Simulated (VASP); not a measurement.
# Al (Fm-3m) in VASP: notebook, part 2 of 2

VASP 6.6.1. Earlier steps stand in the parts before.

## (3) Relaxation of cell and atoms, r2SCAN

File POSCAR:

```
Al
1.0
    0.0000000000      1.9963088445      1.9963088445
    1.9963088445      0.0000000000      1.9963088445
    1.9963088445      1.9963088445      0.0000000000
Al
1
Direct
    0.5000000000      0.5000000000      0.5000000000
```

File INCAR.step1:

```
SYSTEM = Al
PREC     = Accurate       ! precision mode
ENCUT    = 550            ! plane-wave cutoff, eV
ISMEAR   = 0              ! smearing method
SIGMA    = 0.1            ! smearing width, eV
LREAL    = .FALSE.        ! projectors in reciprocal space
LASPH    = .TRUE.         ! aspherical terms in the spheres
NELM     = 120            ! most SCF steps
GGA      = PE             ! functional
ALGO     = Normal         ! electronic algorithm
EDIFF    = 1E-5           ! SCF threshold, eV
LWAVE    = .TRUE.         ! write WAVECAR
LCHARG   = .FALSE.        ! write CHGCAR
GGA_COMPAT= .FALSE.      
IBRION   = 2              ! ionic algorithm
ISIF     = 3              ! what is computed and relaxed
EDIFFG   = -0.005         ! ionic threshold
NELMIN   = 4            
NSW      = 100            ! ionic steps
```

File INCAR.step2:

```
SYSTEM = Al
PREC     = Accurate       ! precision mode
ENCUT    = 550            ! plane-wave cutoff, eV
EDIFF    = 1E-7           ! SCF threshold, eV
ISMEAR   = 0              ! smearing method
SIGMA    = 0.1            ! smearing width, eV
LREAL    = .FALSE.        ! projectors in reciprocal space
LASPH    = .TRUE.         ! aspherical terms in the spheres
NELM     = 120            ! most SCF steps
ALGO     = Normal         ! electronic algorithm
ISIF     = 3              ! what is computed and relaxed
LWAVE    = .FALSE.        ! write WAVECAR
LCHARG   = .FALSE.        ! write CHGCAR
METAGGA  = R2SCAN         ! meta-GGA
LMIXTAU  = .TRUE.       
IBRION   = 2              ! ionic algorithm
NSW      = 90             ! ionic steps
EDIFFG   = -0.04          ! ionic threshold
ISTART   = 1            
GGA_COMPAT= .FALSE.      
NELMIN   = 4
```

File KPOINTS:

```
regular mesh
0
G
  8 8 8
  0 0 0
```

Potentials or basis: VASP PAW PBE potentials, release 64 (Al).

Launch:

```bash
> cat potpaw_PBE.64/Al/POTCAR > POTCAR
> cp INCAR.step1 INCAR
> mpirun -np 1 vasp_std > vasp.out
> cp INCAR.step2 INCAR
> mpirun -np 1 vasp_std > vasp.out
```

OUTCAR:

```text
SYSTEM = Al
   PREC = Accurate
   ENCUT = 550
   EDIFF = 1E-7
   ISMEAR = 0
   LREAL = .FALSE.
   LASPH = .TRUE.
   NELM = 120
   ISIF = 3
   METAGGA = R2SCAN
   IBRION = 2
   NSW = 90
   EDIFFG = -0.04
   ISTART = 1
   NELMIN = 4

 ion  position               nearest neighbor table
   1  0.500  0.500  0.500-

  LATTYP: Found a face centered cubic cell.
 ALAT       =     3.9926176890

  Lattice vectors:

 A1 = (   0.0000000000,   1.9963088445,   1.9963088445)
 A2 = (   1.9963088445,   0.0000000000,   1.9963088445)
 A3 = (   1.9963088445,   1.9963088445,   0.0000000000)

Analysis of symmetry for initial positions (statically):
=====================================================================
 Subroutine PRICEL returns:
 Original cell was already a primitive cell.

 Routine SETGRP: Setting up the symmetry group for a
 face centered cubic supercell.

 Subroutine GETGRP returns: Found 48 space group operations
 (whereof 48 operations were pure point group operations)
 out of a pool of 48 trial point group operations.

The static configuration has the point symmetry O_h .

Analysis of symmetry for dynamics (positions and initial velocities):
=====================================================================
 Subroutine PRICEL returns:
 Original cell was already a primitive cell.

 Routine SETGRP: Setting up the symmetry group for a
 face centered cubic supercell.

 Subroutine GETGRP returns: Found 48 space group operations
 (whereof 48 operations were pure point group operations)
 out of a pool of 48 trial point group operations.

The dynamic configuration has the point symmetry O_h .

 Subroutine INISYM returns: Found 48 space group operations
 (whereof 48 operations are pure point group operations),
[... 108 lines left out ...]
   EFERMI =   0.00;   METHOD = LEGACY
   ISMEAR =     0;   SIGMA  =   0.10  broadening in eV -4-tet -1-fermi 0-gaus
   EFERMI_NEDOS =   21; number of points for ismear=-14 and -15
   IALGO  =     38    algorithm
   IMIX   =      4    mixing-type and parameters
     AMIX     =   0.40;   BMIX     =  1.00
     AMIX_MAG =   1.60;   BMIX_MAG =  1.00
  volume/ion in A,a.u.               =      15.91       107.38
  Fermi-wavevector in a.u.,A,eV,Ry     =   0.938738  1.773957 11.989837  0.881228
  Thomas-Fermi vector in A             =   2.065979
   LORBIT       =      0    0 simple, 1 ext, 2 COOP (PROOUT), +10 PAW based schemes
   METAGGA = R2SCAN    functional components
   LHFCALC =     F    Hartree Fock is set to
   AEXX    =    0.0000 exact exchange contribution
   IVDW    =     0    specifies the selected vdW correction
   LEPSILON=     F    determine dielectric tensor
   LRPA    =     F    only Hartree local field effects (RPA)
 conjugate gradient relaxation of ions
 non-spin polarized calculation
 Gauss-broadening in eV      SIGMA  =   0.10
  energy-cutoff  :      550.00
  volume of cell :       15.91
 maximum number of plane-waves:       483
 NGX is ok and might be reduce to    24

 number of electron       3.0000000 magnetization

 Free energy of the ion-electron system (eV)
  ---------------------------------------------------
  ext. energy  EPLUGINS =         0.00000000
  ---------------------------------------------------
  free energy    TOTEN  =        -6.73077314 eV

  energy without entropy =       -6.72893981  energy(sigma->0) =       -6.72985647

 E-fermi :   8.4202     XC(G=0): -11.0418

 val. band max:        8.3653377600   @ k =  -0.2500   0.5000   0.2500
 cond. band min:       8.5376058563   @ k =   0.5000   0.2500   0.1250
 fundamental gap:      0.1722680963
 Fermi energy:         8.4202112542

 k-point     1 :       0.0000    0.0000    0.0000
  band No.  band energies     occupation
      1      -3.6983      2.00000
      2      21.9304      0.00000
      3      21.9304      0.00000
      4      21.9304      0.00000
      5      24.1285      0.00000
[... 177 lines left out ...]
 k-point    24 :      -0.3750    0.2500    0.1250
  band No.  band energies     occupation
      1       4.3948      2.00000
      2       4.9801      2.00000
      3      13.6777      0.00000
      4      14.5977      0.00000
      5      22.9935      0.00000

 [... further k-points ...]

------------------------ aborting loop because EDIFF is reached ----------------------------------------

  FORCE on cell =-STRESS in cart. coord.  units (eV):
  Direction    XX          YY          ZZ          XY          YZ          ZX
  --------------------------------------------------------------------------------------
  -------------------------------------------------------------------------------------
  Total        0.0033686      0.0033686      0.0033686     -0.0000000     -0.0000000      0.0000000
  in kB        0.3391972      0.3391972      0.3391972     -0.0000000     -0.0000000      0.0000000
  external PRESSURE =       0.3391972 kB  Pullay stress =       0.0000000 kB

 VOLUME and BASIS-vectors are now :
 -----------------------------------------------------------------------------
  energy-cutoff  :      550.00
  volume of cell :       15.91
      direct lattice vectors                 reciprocal lattice vectors
     0.000000000  1.996308844  1.996308844    -0.250462248  0.250462248  0.250462248
     1.996308844  0.000000000  1.996308844     0.250462248 -0.250462248  0.250462248
     1.996308844  1.996308844  0.000000000     0.250462248  0.250462248 -0.250462248

 POSITION                                       TOTAL-FORCE (eV/Angst)
 -----------------------------------------------------------------------------------
      1.99631      1.99631      1.99631        -0.000000     -0.000000      0.000000
 -----------------------------------------------------------------------------------
    total drift:                               -0.000000      0.000000      0.000000

  FREE ENERGIE OF THE ION-ELECTRON SYSTEM (eV)
  ---------------------------------------------------
  free  energy   TOTEN  =        -6.7307731368 eV

  energy  without entropy=       -6.7289398098  energy(sigma->0) =       -6.72985647

 reached required accuracy - stopping structural energy minimisation
```

OUTCAR.step1:

```text
SYSTEM = Al
   PREC = Accurate
   ENCUT = 550
   ISMEAR = 0
   LREAL = .FALSE.
   LASPH = .TRUE.
   NELM = 120
   GGA = PE
   EDIFF = 1E-5
   IBRION = 2
[... 477 lines left out ...]
  -------------------------------------------------------------------------------------
  Total        0.0002026      0.0002026      0.0002026     -0.0000000      0.0000000     -0.0000000
  in kB        0.0196649      0.0196649      0.0196649     -0.0000000      0.0000000     -0.0000000
  external PRESSURE =       0.0196649 kB  Pullay stress =       0.0000000 kB
[... 16 lines left out ...]
  FREE ENERGIE OF THE ION-ELECTRON SYSTEM (eV)
  ---------------------------------------------------
  free  energy   TOTEN  =        -3.7415599896 eV

  energy  without entropy=       -3.7384363403  energy(sigma->0) =       -3.73999816

 reached required accuracy - stopping structural energy minimisation
```

OSZICAR.step1:

```text
N       E                     dE             d eps       ncg     rms          rms(c)
DAV:   1    -0.131532786248E+01   -0.13153E+01   -0.11577E+03   295   0.409E+02
DAV:   2    -0.373262616387E+01   -0.24173E+01   -0.23361E+01   365   0.302E+01
DAV:   3    -0.375828666568E+01   -0.25661E-01   -0.25660E-01   415   0.411E+00
DAV:   4    -0.375838374519E+01   -0.97080E-04   -0.97079E-04   370   0.199E-01
[... 12 lines left out ...]
       N       E                     dE             d eps       ncg     rms          rms(c)
DAV:   1    -0.374158591723E+01   -0.35667E-03   -0.38094E-03   365   0.395E-01    0.520E-02
DAV:   2    -0.374157053364E+01    0.15384E-04   -0.24102E-05   290   0.430E-02    0.193E-02
DAV:   3    -0.374156038818E+01    0.10145E-04   -0.32725E-06   145   0.120E-02    0.475E-03
DAV:   4    -0.374155998956E+01    0.39862E-06   -0.47703E-07   145   0.516E-03
   3 F= -.37415600E+01 E0= -.37399982E+01  d E =-.580894E-02
```

Run time: 28 s. Hardware: 1 thread of Intel Xeon 8481C, shared host; peak memory 0.13 GiB.

Results:

```
Free energy             : -6.7308 eV
Pressure after relaxing : 0.0 GPa
Band gap on the k mesh  : zero (an odd number of electrons rules out a gap without spin polarisation)
```

Final structure:
```
Al
1.0
     0.00000    1.99631    1.99631
     1.99631    0.00000    1.99631
     1.99631    1.99631    0.00000
Al
1
Direct
  0.50000 0.50000 0.50000
```

Caveat: the PAW data sets were made with another functional, which shifts forces and pressure a little.

## (4) Single point, r2SCAN

POSCAR is that of step 3.

File INCAR.step1:

```
SYSTEM = Al
PREC = Accurate ; ENCUT = 550
ISMEAR = 0 ; SIGMA = 0.1
LREAL = .FALSE. ; LASPH = .TRUE.
NELM = 120 ; NBANDS = 8
GGA = PE ; ALGO = Normal
EDIFF = 1E-5 ; LWAVE = .TRUE.
LCHARG = .FALSE. ; GGA_COMPAT = .FALSE.
```

File INCAR.step2:

```
SYSTEM = Al
PREC = Accurate ; ENCUT = 550
EDIFF = 1E-6 ; ISMEAR = 0
SIGMA = 0.1 ; LREAL = .FALSE.
LASPH = .TRUE. ; NELM = 120
ALGO = Normal ; ISIF = 2
LWAVE = .FALSE. ; LCHARG = .TRUE.
METAGGA = R2SCAN ; LMIXTAU = .TRUE.
LELF = .TRUE. ; LVHAR = .TRUE.
NBANDS = 8 ; ISTART = 1
GGA_COMPAT = .FALSE.
```

File KPOINTS:

```
Automatic mesh
0
G
  8 8 8
  0 0 0
```

Launch:

```bash
> cat potpaw_PBE.64/Al/POTCAR > POTCAR
> cp INCAR.step1 INCAR
> mpirun -np 1 vasp_std > vasp.out
> cp INCAR.step2 INCAR
> mpirun -np 1 vasp_std > vasp.out
```

It used 21 s of CPU time on 1 thread of Intel Xeon 8481C (shared host).

It converged, with:

```yaml
Free_energy: -6.7308 eV
Pressure: 0.0 GPa
Band_gap_on_the_k_mesh: zero (an odd number of electrons rules out a gap without spin polarisation)
```

Levels at points of the mesh, in eV from the Fermi level:
```csv
k point,band 1,band 2,band 3,band 4,band 5,band 6
"(0.00, 0.00, 0.00)",-12.12,13.51,13.51,13.51,15.71,15.71
"(0.50, 0.00, 0.00)",-5.17,-4.60,12.23,12.23,12.71,12.71
"(0.50, 0.50, 0.00)",-3.27,-1.69,5.45,6.16,6.16,10.27
```

Caveat: the PAW data sets were made with another functional, which shifts forces and pressure a little.

## (5) Overview

| task | cell | k mesh | gap on the mesh (eV) | pressure (GPa) |
| --- | --- | --- | --- | --- |
| single point | a = 2.822 Å, angles 60.0°, 1 atom | 24 × 24 × 24 | none | -0.3 |
| relaxation of cell and atoms | relaxed from a = 2.823 Å, angles 60.0°, 1 atom | 8 × 8 × 8 | none | 0.0 |
| single point | a = 2.823 Å, angles 60.0°, 1 atom | 8 × 8 × 8 | none | 0.0 |

Alike in all rows: level r2SCAN; potentials or basis VASP PAW PBE potentials, release 64 (Al); no spin polarisation; cutoff (eV) 550; smearing gaussian 0.1 eV.

Caveats: the PAW data sets were made with another functional, which shifts forces and pressure a little.

Total energies depend on the potentials used, so only differences within one code and one set of settings carry meaning.

The gap in the log of VASP goes by the Fermi energy; the results here count the filled bands.